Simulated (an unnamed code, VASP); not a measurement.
**Two plane-wave programs on ZrS2**

```
CELL_PARAMETERS angstrom
3.74238 0.00000 0.00000
-1.87119 3.24100 0.00000
0.00000 0.00000 24.66000
ATOMIC_POSITIONS crystal
S 0.33333 0.66667 0.30098
S 0.66667 0.33333 0.41627
Zr 0.00000 0.00000 0.35861
```

Alike in both runs: task single point; functional PBE; k mesh 12 × 12 × 1; occupations gaussian, width 0.04 eV; no spin polarisation.

```csv
,VASP,unnamed code
version,VASP 6.6.1,unnamed code
potentials or method,"VASP PAW PBE potentials, release 64 (S, Zr_sv), cutoff 400 eV","scalar-relativistic, plane waves, PAW"
valence electrons in the cell,24,24
```

```csv
,VASP,unnamed code,unnamed code less VASP
gap on the k mesh at the Fermi level (eV),1.36,1.36,+0.003
least direct gap on the mesh (eV),1.71,1.71,-0.004
```

With one functional, cell and mesh, what is left measures potentials, basis and numerics.

Time and hardware:

- unnamed code: 8.8 s of wall time on 2 threads of an Intel Xeon Platinum 8259CL (Skylake/Cascade Lake), started by `dft run input.yaml --threads 2 --pin off --max-ram 5120MiB --backend cpu --events-out ev --progress --plain --runs-dir out`.

Each run was timed once on a shared host, so it is rough. A run may also have computed things that aren't shown. The unnamed code was a development build.
